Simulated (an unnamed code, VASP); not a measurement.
**Rh6N: VASP beside the unnamed code**

File INCAR:

```
SYSTEM = Rh6N
PREC = Accurate
ENCUT = 520
EDIFF = 1E-6
ISMEAR = 0
SIGMA = 0.1
LREAL = .FALSE.
LASPH = .TRUE.
NELM = 60
ALGO = Normal
ISIF = 2
LWAVE = .FALSE.
LCHARG = .TRUE.
LDIPOL = .TRUE.
IDIPOL = 3
DIPOL = 0.5 0.5 0.295
GGA = PE
IVDW = 12
LELF = .TRUE.
LVHAR = .TRUE.
LVACPOTAV = .TRUE.
NBANDS = 108
```

The input KPOINTS:

```
Automatic mesh
0
G
  5 5 1
  0 0 0
```

File POSCAR:

```
Rh6N
1.0
    5.3650160441      0.0000000000      0.0000000000
    0.0000000000      5.3650160441      0.0000000000
    0.0000000000      0.0000000000     22.4874012803
Rh N
12 2
Direct
    0.2500000000      0.2500000000      0.1778773790
    0.2500000000      0.7500000000      0.1778773790
    0.7500000000      0.2500000000      0.1778773790
    0.7500000000      0.7500000000      0.1778773790
    0.0000000000      0.0000000000      0.2598726471
    0.0000000000      0.5000000000      0.2598726471
    0.5000000000      0.0000000000      0.2598726471
    0.5000000000      0.5000000000      0.2598726471
    0.2500000000      0.2500000000      0.3418536977
    0.2500000000      0.7500000000      0.3418536977
    0.7500000000      0.2500000000      0.3418536977
    0.7500000000      0.7500000000      0.3418536977
    0.5000000000      0.5000000000      0.4797086665
    0.5000000000      0.5000000000      0.5286249457
```

Input for the unnamed code:

```yaml
crystal:
  lattice:
    - [5.3650160441, 0.0, 0.0]
    - [0.0, 5.3650160441, 0.0]
    - [0.0, 0.0, 22.4874012803]
  atoms:
    - { symbol: Rh, position: [0.25, 0.25, 0.177877379] }
    - { symbol: Rh, position: [0.25, 0.75, 0.177877379] }
    - { symbol: Rh, position: [0.75, 0.25, 0.177877379] }
    - { symbol: Rh, position: [0.75, 0.75, 0.177877379] }
    - { symbol: Rh, position: [0.0, 0.0, 0.2598726471] }
    - { symbol: Rh, position: [0.0, 0.5, 0.2598726471] }
    - { symbol: Rh, position: [0.5, 0.0, 0.2598726471] }
    - { symbol: Rh, position: [0.5, 0.5, 0.2598726471] }
    - { symbol: Rh, position: [0.25, 0.25, 0.3418536977] }
    - { symbol: Rh, position: [0.25, 0.75, 0.3418536977] }
    - { symbol: Rh, position: [0.75, 0.25, 0.3418536977] }
    - { symbol: Rh, position: [0.75, 0.75, 0.3418536977] }
    - { symbol: "N", position: [0.5, 0.5, 0.4797086665] }
    - { symbol: "N", position: [0.5, 0.5, 0.5286249457] }
basis:
  ecutwfc: 420
kpoints:
  mp_grid: { grid: [5, 5, 1] }
hamiltonian:
  xc: pbe
  pseudopotentials: { kind: paw, paw: { folder: soft_1 } }
  dispersion: d3bj
scf:
  occupations: { method: gaussian, width: 0.1 }
output:
  forces: true
  eigenvalues: true
efield:
  axis: 3
  dipole_correction: true
  ramp_width: 0.04
```

Alike in both runs: task single point; functional PBE; dispersion D3(BJ); k mesh 5 × 5 × 1; occupations gaussian, width 0.1 eV; no spin polarisation.

```csv
,VASP,unnamed code
version,VASP 6.6.1,unnamed code
potentials or method,"VASP PAW PBE potentials, release 64 (Rh_pv, N)","scalar-relativistic, plane waves, PAW"
plane-wave cutoff (eV),520,420
valence electrons in the cell,190,214
```

|  | VASP | unnamed code | unnamed code less VASP |
| --- | --- | --- | --- |
| gap on the k mesh at the Fermi level (eV) | none | none | - |
| rms of the force components (eV/Å) | 0.482 | 0.091 | -0.3911 |
| work function, face that differs most (eV) | 4.93 | 4.94 | +0.001 |

Atom by atom the forces differ by 0.392 eV/Å (rms over components). A gap of «none» marks a metal or a gap that the smearing closes. One of these differences is far larger than is usual between the two programs; its cause wasn't traced. VASP's potentials hold 190 valence electrons a cell and the unnamed code's 214, so a difference there can come from the potentials and not from the codes.

Noted on VASP's run: the standard files for N, O and F lose accuracy on very short bonds.

Time and hardware:

- unnamed code: 28 s of wall time on 2 threads of an Arm Neoverse V2, started by `dft run input.yaml --threads 2 --pin off --max-ram 6144MiB --backend cpu --events-out ev --progress --plain --runs-dir out`.

Each run was timed once on a host shared with other jobs, which can slow it. A time includes anything else that the run computed. The unnamed code was a development build.
